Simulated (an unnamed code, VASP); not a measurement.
**GaSb: VASP beside the unnamed code**

```
Ga Sb
1.0
     0.00000    2.95157    3.10692
     2.95157    0.00000    3.10692
     2.95157    2.95157    0.00000
Ga Sb
1 1
Cartesian
  0.0000 0.0000 0.0000
  4.4274 4.4274 4.6604
```

Change from the starting cell: strain -0.050 along x and y, +0.000 along z, atoms carried along.

Alike in both runs: task single point; functional PBE; k mesh 16 × 16 × 16; occupations gaussian, width 0.15 eV; no spin polarisation.

|  | VASP | unnamed code |
| --- | --- | --- |
| version | VASP 6.6.1 | unnamed code |
| potentials or method | VASP PAW PBE potentials, release 64 (Ga_d, Sb) | scalar-relativistic, plane waves, PAW |
| plane-wave cutoff (eV) | 520 | 420 |
| valence electrons in the cell | 18 | 28 |

```tsv
	VASP	unnamed code	unnamed code less VASP
gap on the k mesh at the Fermi level (eV)	0.31	0.31	-0.004
least direct gap on the mesh (eV)	0.31	0.31	-0.004
pressure (GPa)	5.9	5.8	-0.09
traceless stress, the component that is largest in VASP (GPa)	-1.64	-1.64	-0.003
```

VASP's potentials hold 18 valence electrons a cell and the unnamed code's 28, so a difference there can come from the potentials and not from the codes.

Neither program's run includes spin-orbit coupling.

Time and hardware:

|  | VASP | unnamed code |
| --- | --- | --- |
| wall time | not given | 34 s |
| run on | 1 core | 2 threads |
| processor | Intel Xeon Platinum 8488C (Sapphire Rapids) | Intel Xeon at 2.5 GHz (Skylake/Cascade Lake) |
| launch command | `mpirun -np 1 vasp_std > vasp.out` | `dft run input.yaml --threads 2 --pin off --max-ram 5120MiB --backend cpu --events-out ev --progress --plain --runs-dir out` |

Each time is that of a single run on a shared host, so it is rough. A run may also have computed things that aren't shown. The unnamed code was a development build. These times show the scale of the cost.
